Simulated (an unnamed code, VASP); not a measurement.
**AgS: VASP beside the unnamed code**

The input POSCAR:

```
AgS
1.0
    0.0000000000      2.7174050000      2.7174050000
    2.7174050000      0.0000000000      2.7174050000
    2.7174050000      2.7174050000      0.0000000000
Ag S
1 1
Direct
    0.0000000000      0.0000000000      0.0000000000
    0.2500000000      0.2500000000      0.2500000000
```

File INCAR.step1:

```
SYSTEM = AgS
  PREC = Accurate
  ENCUT = 400
  EDIFF = 1E-5
  ISMEAR = -1
  SIGMA = 0.1
  LREAL = .FALSE.
  LASPH = .TRUE.
  NELM = 120
  ALGO = Normal
  ISIF = 2
  LWAVE = .TRUE.
  LCHARG = .FALSE.
  GGA = PE
  NBANDS = 16
  GGA_COMPAT = .FALSE.
```

INCAR.step2

```
SYSTEM = AgS
  PREC = Accurate
  ENCUT = 400
  EDIFF = 1E-6
  ISMEAR = -1
  SIGMA = 0.1
  LREAL = .FALSE.
  LASPH = .TRUE.
  NELM = 120
  ALGO = Normal
  ISIF = 2
  LWAVE = .FALSE.
  LCHARG = .FALSE.
  GGA = PE
  LHFCALC = .TRUE.
  HFSCREEN = 0.2079
  PRECFOCK = Normal
  ISTART = 1
  NBANDS = 16
  GGA_COMPAT = .FALSE.
```

File KPOINTS:

```
regular mesh
0
G
  4 4 4
  0 0 0
```

Input for the unnamed code:

```yaml
crystal:
  lattice:
    - [0.0, 2.717405, 2.717405]
    - [2.717405, 0.0, 2.717405]
    - [2.717405, 2.717405, 0.0]
  atoms:
    - { symbol: Ag, position: [0.0, 0.0, 0.0] }
    - { symbol: S, position: [0.25, 0.25, 0.25] }
  symmetry: { tolerance: 0.0003 }
kpoints:
  mp_grid: { grid: [4, 4, 4], shift: [0, 0, 0] }
magnetization:
  spin_polarized: false
scf:
  occupations: { method: fermi_dirac }
hamiltonian:
  pseudopotentials: { kind: paw }
  xc: hse06
basis:
  ecutwfc: 420
  fft_grid_basis: typed
output:
  forces: true
  stress: true
  eigenvalues: true
  bader: true
  populations: true
  elf: true
  write_potential: true
  volumetric_format: npy
  dos:
    e_range: [-12, 8]
    de: 0.05
    projected: { site_lists: { Ag: [Ag], S: [S] } }
```

Alike in both runs: task single point; functional HSE06; k mesh 4 × 4 × 4; no spin polarisation.

|  | VASP | unnamed code |
| --- | --- | --- |
| version | VASP 6.6.1 | unnamed code |
| potentials or method | VASP PAW PBE potentials, release 64 (Ag, S) | PAW plane waves |
| plane-wave cutoff (eV) | 400 | 420 |
| occupations | fermi-dirac, width 0.1 eV | fermi-dirac |
| valence electrons in the cell | 17 | 25 |

VASP gave:

```
pressure (GPa) : 10.0
```

**Question.** Estimate the unnamed code's values.

**Answer.** Pressure (GPa): 10.5.

VASP's potentials hold 17 valence electrons a cell and the unnamed code's 25, so a difference there can come from the potentials and not from the codes. The unnamed code's warnings: filled band counts differ across k points, stress exchange threshold loose, stress scf threshold loose.

The k mesh is coarse, so the values compare programs but aren't converged.
